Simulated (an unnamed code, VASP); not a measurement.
**Two plane-wave programs on ZrTl2**

```xyz
3
Lattice="5.1273 0.0000 -0.0513 -2.5636 4.4404 0.0256 -0.0309 0.0000 3.0911" Properties=species:S:1:pos:R:3 pbc="T T T"
Zr    0.0000    0.0000    0.0000
Tl   -0.0155    2.9602    1.5455
Tl    2.5482    1.4801    1.5199
```

Change from the starting cell: strain e5 = -0.02, atoms carried along.

Alike in both runs: task single point; functional PBEsol; k mesh 8 × 8 × 8; occupations gaussian, width 0.05 eV; no spin polarisation.

```csv
,VASP,unnamed code
version,VASP 6.6.1,unnamed code
potentials or method,"VASP PAW PBE potentials, release 64 (Zr_sv, Tl_d), cutoff 520 eV","scalar-relativistic, plane waves, PAW"
valence electrons in the cell,38,38
```

```csv
,VASP,unnamed code,unnamed code less VASP
gap on the k mesh at the Fermi level (eV),none,none,-
pressure (GPa),0.0,0.0,0.00
"traceless stress, the component that is largest in VASP (GPa)",0.64,0.64,+0.002
```

VASP's potentials were made for PBE, not for PBEsol. A gap of «none» marks a metal or a gap that the smearing closes. With one functional, cell and mesh, what is left measures potentials, basis and numerics.

Neither program's run includes spin-orbit coupling.

Cost of the runs:

- unnamed code: 5.8 s of wall time on 4 threads of an Arm Neoverse N1, started by `dft run input.yaml --threads 4 --pin off --max-ram 4096MiB --backend cpu --events-out ev --progress --plain --runs-dir out`.

Each run was timed once on a shared host, so it is rough. A time includes anything else that the run computed. The unnamed code was a development build.
